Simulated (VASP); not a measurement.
# BiTe (Immm) in VASP: single point with PBEsol

Aim: the single point of BiTe with PBEsol.

Everything below comes from runs of VASP 6.6.1. Logs are shortened: lines on timing, memory, paths and dates and some standing lists are left out, and cuts for length are marked.

### Step 1. The cell of the first run

Symmetry: Immm, No. 71, orthorhombic system. The conventional cell has a = 4.420 Å, b = 4.623 Å, c = 6.394 Å, α = 90.00°, β = 90.00°, γ = 90.00°. Bi (site symmetry mmm) has 6 Te at 3.20 Å within 4.2 Å. Within 4.2 Å of Te (site symmetry mmm) lie 6 Bi at 3.20 Å.

### Step 2. Single point, PBEsol (strain +0.0450 x Voigt [0, 0, 0, 0, 0, 1])

Input file INCAR:

```
  PREC = Accurate
  ENCUT = 520
  EDIFF = 1E-6
  ISMEAR = 0
  SIGMA = 0.15
  LREAL = False
  LASPH = True
  NELM = 80
  ALGO = Normal
  ISIF = 2
  LWAVE = False
  LCHARG = False
  GGA = PS
  NBANDS = 18
```

Input file KPOINTS:

```
regular mesh
0
Gamma
  16 16 16
```

Input file POSCAR:

```
BiTe
1.0
    0.0719359612      3.1971538327      3.1971538327
    3.1971538327      0.0719359612      3.1971538327
    3.2690897939      3.2690897939      0.0000000000
Bi Te
1 1
Direct
    0.0000000000      0.0000000000      0.0000000000
    0.5000000000      0.5000000000      0.5000000000
```

Potentials or basis: VASP PAW PBE potentials, release 64 (Bi_d, Te).

Command:

```sh
$ cat potpaw_PBE.64/Bi_d/POTCAR potpaw_PBE.64/Te/POTCAR > POTCAR
$ mpirun -np 1 vasp_std > vasp.out
```

OUTCAR:

```text
PREC = Accurate
   ENCUT = 520
   EDIFF = 1E-6
   ISMEAR = 0
   LREAL = False
   LASPH = True
   NELM = 80
   ISIF = 2
   GGA = PS

 ion  position               nearest neighbor table
   1  0.000  0.000  0.000-   2 3.20   2 3.20   2 3.20   2 3.20   2 3.20   2 3.20
   2  0.500  0.500  0.500-   1 3.20   1 3.20   1 3.20   1 3.20   1 3.20   1 3.20

  LATTYP: Found a body centered orthorhombic cell.
 ALAT       =     4.4197254992
 B/A-ratio  =     1.0460358056
 C/A-ratio  =     1.4467657927

  Lattice vectors:

 A1 = (   3.1971538327,   0.0719359612,  -3.1971538327)
 A2 = (  -3.1971538327,  -0.0719359612,  -3.1971538327)
 A3 = (   0.0719359612,   3.1971538327,   3.1971538327)

Analysis of symmetry for initial positions (statically):
=====================================================================
 Subroutine PRICEL returns:
 Original cell was already a primitive cell.

 Routine SETGRP: Setting up the symmetry group for a
 body centered orthorhombic supercell.

 Subroutine GETGRP returns: Found  8 space group operations
 (whereof  8 operations were pure point group operations)
 out of a pool of  8 trial point group operations.

The static configuration has the point symmetry D_2h.

Analysis of symmetry for dynamics (positions and initial velocities):
=====================================================================
 Subroutine PRICEL returns:
 Original cell was already a primitive cell.

 Routine SETGRP: Setting up the symmetry group for a
 body centered orthorhombic supercell.

 Subroutine GETGRP returns: Found  8 space group operations
 (whereof  8 operations were pure point group operations)
 out of a pool of  8 trial point group operations.

The dynamic configuration has the point symmetry D_2h.

 Subroutine INISYM returns: Found  8 space group operations
 (whereof  8 operations are pure point group operations),
 and found     1 'primitive' translations

----------------------------------------------------------------------------------------

                                     Primitive cell

  volume of cell :      65.3282

  direct lattice vectors                    reciprocal lattice vectors
     0.071935961  3.197153833  3.197153833    -0.159988846  0.159988846  0.156389097
     3.197153833  0.071935961  3.197153833     0.159988846 -0.159988846  0.156389097
[... 83 lines left out ...]
   ENCUT  =  520.0 eV  38.22 Ry    6.18 a.u.   8.41  8.41  8.60*2*pi/ulx,y,z
   NELM   =     80;   NELMIN=  2; NELMDL= -5     # of ELM steps
   EDIFF  = 0.1E-05   stopping-criterion for ELM
   LREAL  =      F    real-space projection
   EDIFFG = 0.1E-04   stopping-criterion for IOM
   NSW    =      0    number of steps for IOM
   IBRION =     -1    ionic relax: 0-MD 1-quasi-New 2-CG
   NFREE  =      0    steps in history (QN), initial steepest desc. (CG)
   ISIF   =      2    stress and relaxation
   ISYM   =      2    0-nonsym 1-usesym 2-fastsym
   POTIM  = 0.5000    time-step for ionic-motion
   TEBEG  =    0.0;   TEEND  =   0.0 temperature during run
   PSTRESS=    0.0 pullay stress
   NELECT =      21.0000    total number of electrons
   NUPDOWN=      -1.0000    fix difference up-down
   EMIN   =  10.00;   EMAX   =-10.00  energy-range for DOS
   EFERMI =   0.00;   METHOD = LEGACY
   ISMEAR =     0;   SIGMA  =   0.15  broadening in eV -4-tet -1-fermi 0-gaus
   EFERMI_NEDOS =   21; number of points for ismear=-14 and -15
   IALGO  =     38    algorithm
   IMIX   =      4    mixing-type and parameters
     AMIX     =   0.40;   BMIX     =  1.00
     AMIX_MAG =   1.60;   BMIX_MAG =  1.00
  volume/ion in A,a.u.               =      32.66       220.43
  Fermi-wavevector in a.u.,A,eV,Ry     =   1.121453  2.119239 17.111457  1.257657
  Thomas-Fermi vector in A             =   2.258106
   LORBIT       =      0    0 simple, 1 ext, 2 COOP (PROOUT), +10 PAW based schemes
   GGA     = PS    functional components
   LHFCALC =     F    Hartree Fock is set to
   AEXX    =    0.0000 exact exchange contribution
   IVDW    =     0    specifies the selected vdW correction
   LEPSILON=     F    determine dielectric tensor
   LRPA    =     F    only Hartree local field effects (RPA)
 non-spin polarized calculation
 Gauss-broadening in eV      SIGMA  =   0.15
  energy-cutoff  :      520.00
  volume of cell :       65.33
 maximum number of plane-waves:      1781
 NGX is ok and might be reduce to    36

 number of electron      20.9999999 magnetization

 Free energy of the ion-electron system (eV)
  ---------------------------------------------------
  ext. energy  EPLUGINS =         0.00000000
  ---------------------------------------------------
  free energy    TOTEN  =        -7.99465134 eV

  energy without entropy =       -7.97848340  energy(sigma->0) =       -7.98656737

 E-fermi :   6.9224     XC(G=0):  -9.7538

 val. band max:        6.9214487240   @ k =   0.5000   0.0625   0.1250
 cond. band min:       6.9260284871   @ k =  -0.2500   0.1875   0.0625
 fundamental gap:      0.0045797631
 Fermi energy:         6.9223643150

 k-point     1 :       0.0000    0.0000    0.0000
  band No.  band energies     occupation
      1     -16.1492      2.00000
      2     -16.1486      2.00000
      3     -16.1444      2.00000
      4     -16.1427      2.00000
      5     -16.1393      2.00000
      6      -6.8563      2.00000
[... 481 lines left out ...]
      5     -16.1393      2.00000
      6      -6.7553      2.00000
[... 10 lines left out ...]
     17      13.4756      0.00000
     18      14.2133      0.00000

 [... further k-points ...]

------------------------ aborting loop because EDIFF is reached ----------------------------------------

  FORCE on cell =-STRESS in cart. coord.  units (eV):
  Direction    XX          YY          ZZ          XY          YZ          ZX
  --------------------------------------------------------------------------------------
  -------------------------------------------------------------------------------------
  Total       -0.0042426     -0.0042426      0.0246170      0.0297469      0.0000000      0.0000000
  in kB       -0.1040506     -0.1040506      0.6037320      0.7295448      0.0000000      0.0000000
  external PRESSURE =       0.1318769 kB  Pullay stress =       0.0000000 kB

 VOLUME and BASIS-vectors are now :
 -----------------------------------------------------------------------------
  energy-cutoff  :      520.00
  volume of cell :       65.33
      direct lattice vectors                 reciprocal lattice vectors
     0.071935961  3.197153833  3.197153833    -0.159988846  0.159988846  0.156389097
     3.197153833  0.071935961  3.197153833     0.159988846 -0.159988846  0.156389097
     3.269089794  3.269089794  0.000000000     0.152947772  0.152947772 -0.156389097

 POSITION                                       TOTAL-FORCE (eV/Angst)
 -----------------------------------------------------------------------------------
      0.00000      0.00000      0.00000         0.000000      0.000000      0.000000
      3.26909      3.26909      3.19715        -0.000000     -0.000000      0.000000
 -----------------------------------------------------------------------------------
    total drift:                               -0.000000      0.000000      0.000000

  FREE ENERGIE OF THE ION-ELECTRON SYSTEM (eV)
  ---------------------------------------------------
  free  energy   TOTEN  =        -7.9946513367 eV

  energy  without entropy=       -7.9784834025  energy(sigma->0) =       -7.98656737
```

OSZICAR:

```text
N       E                     dE             d eps       ncg     rms          rms(c)
DAV:   1     0.157940483802E+03    0.15794E+03   -0.98840E+03 22396   0.113E+03
DAV:   2     0.383282281431E+01   -0.15411E+03   -0.15007E+03 23918   0.307E+02
DAV:   3    -0.768353462242E+01   -0.11516E+02   -0.11382E+02 27234   0.886E+01
DAV:   4    -0.800480552084E+01   -0.32127E+00   -0.32077E+00 27280   0.157E+01
DAV:   5    -0.801856899036E+01   -0.13763E-01   -0.13763E-01 31174   0.310E+00    0.696E+00
DAV:   6    -0.799469535455E+01    0.23874E-01   -0.68530E-02 32010   0.181E+00    0.431E+00
DAV:   7    -0.799525946411E+01   -0.56411E-03   -0.23090E-02 27204   0.917E-01    0.350E-01
DAV:   8    -0.799459782640E+01    0.66164E-03   -0.44831E-03 28806   0.491E-01    0.103E-01
DAV:   9    -0.799465285968E+01   -0.55033E-04   -0.39273E-04 24812   0.121E-01    0.422E-02
DAV:  10    -0.799465302346E+01   -0.16379E-06   -0.13486E-05 30334   0.203E-02    0.282E-02
DAV:  11    -0.799465176386E+01    0.12596E-05   -0.13618E-06 21770   0.606E-03    0.612E-03
DAV:  12    -0.799465133673E+01    0.42712E-06   -0.27532E-07 13044   0.422E-03
   1 F= -.79946513E+01 E0= -.79865674E+01  d E =-.161679E-01
```

Run time: 4.5 min. Hardware: 1 thread of Intel Xeon 6975P-C (Granite Rapids), shared host; peak memory 0.79 GiB.

Results:

* Free energy: -7.9947 eV
* Pressure: 0.0 GPa
* Band gap on the k mesh: zero (an odd number of electrons rules out a gap without spin polarisation)

Caveat: the cell differs from its parent crystal (strain +0.0450 x Voigt [0, 0, 0, 0, 0, 1]); the PAW data sets were made with another functional, which shifts forces and pressure a little; spin-orbit coupling is left out, which moves the levels of the heavy elements; an odd number of electrons without spin polarisation forces a metal; a magnetic or distorted state may lie lower.
